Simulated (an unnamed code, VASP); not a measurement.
Sn2Bi3O3: VASP beside the unnamed code

```
Sn Bi O
1.0
    -1.86419    1.86419   12.52915
     1.86419   -1.86419   12.52915
     1.86419    1.86419  -12.52915
Sn Bi O
2 3 3
Direct
  0.20139 0.20139 0.00000
  0.79861 0.79861 0.00000
  0.40161 0.40161 0.00000
  0.59839 0.59839 0.00000
  0.00000 0.00000 0.00000
  0.75000 0.25000 0.50000
  0.25000 0.75000 0.50000
  0.50000 0.50000 0.00000
```

Alike in both runs: functional PBE; k mesh 6 × 6 × 6; occupations gaussian, width 0.2 eV; no spin polarisation.

The unnamed code relaxed the structure, and its values are those at the end. VASP's run is a single point on that final structure, the one shown.

```csv
,VASP,unnamed code
version,VASP 6.6.1,unnamed code
potentials or method,"VASP PAW PBE potentials, release 64 (Sn_d, Bi_d, O)","scalar-relativistic, plane waves, PAW"
plane-wave cutoff (eV),520,420
valence electrons in the cell,91,91
```

The unnamed code gave:

| Quantity | Value |
| --- | --- |
| gap on the k mesh at the Fermi level (eV) | none |
| pressure (GPa) | 0.1 |
| rms of the force components (eV/Å) | 0.005 |

Q: Which values does VASP return?

A: gap on the k mesh at the Fermi level (eV): none; pressure (GPa): 0.1; rms of the force components (eV/Å): 0.029.

A gap of «none» marks a metal or a gap that the smearing closes.

The k mesh is coarse, so the values compare programs but aren't converged. Neither program's run includes spin-orbit coupling.

Cost of the runs:

- unnamed code: 60 s of wall time on 1 thread of an AMD EPYC 9R45 (Zen 5), started by `dft run input.yaml --threads 1 --pin off --max-ram 2560MiB --backend cpu --events-out ev --progress --plain --runs-dir out`.

Each run was timed once on a shared host, so it is rough. The unnamed code's time covers its whole relaxation, of 8 steps. The unnamed code was a development build. These times show the scale of the cost.
